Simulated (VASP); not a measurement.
Here is a VASP 6.6.1 calculation.

The input INCAR:

```
  ALGO = Normal
  EDIFF = 1E-6
  ENCUT = 600
  GGA = PE
  GGA_COMPAT = F
  ISIF = 2
  ISMEAR = 0
  LASPH = T
  LCHARG = T
  LELF = T
  LREAL = F
  LVHAR = T
  LWAVE = F
  NBANDS = 23
  NELM = 120
  PREC = Accurate
  SIGMA = 0.2
```

The input KPOINTS:

```
k-points
0
Gamma
  4 4 3
```

The input POSCAR:

```
SnC4
1.0
    3.9337821914      0.0000000000      0.0000000000
    0.0000000000      3.9337821914      0.0000000000
    0.0000000000      0.0000000000      4.2957008692
Sn C
1 4
Direct
    0.0000000000      0.0000000000      0.5628388653
    0.0000000000      0.5000000000      0.9115646019
    0.5000000000      0.0000000000      0.9115646019
    0.0000000000      0.5000000000      0.2115081704
    0.5000000000      0.0000000000      0.2115081704
```

Potentials or basis: VASP PAW PBE potentials, release 64 (Sn_d, C).

Run with:

```sh
$ cat potpaw_PBE.64/Sn_d/POTCAR potpaw_PBE.64/C/POTCAR > POTCAR
$ mpirun -np 1 vasp_std > vasp.out
```

Problem. Predict the largest force.

Solution. 0.129 eV/Å.

Problem. Estimate the band gap on the k mesh.

Solution. Zero (bands 15 and 16 overlap by 0.35 eV).

Stress tensor (GPa, compression positive):
```
-0.39  0.00  0.00
 0.00 -0.39  0.00
 0.00  0.00  0.50
```

Caveat: the k points lie up to 0.49 Å⁻¹ apart; semilocal functionals underestimate gaps, and a narrow one can read as zero; spin-orbit coupling is left out, which moves the levels of the heavy elements.

Timing: the PBE single point behind this (5 atoms in its input) took 17 s (wall time) on one MPI rank of Intel Xeon 8481C. The host was shared, so the time is rough.
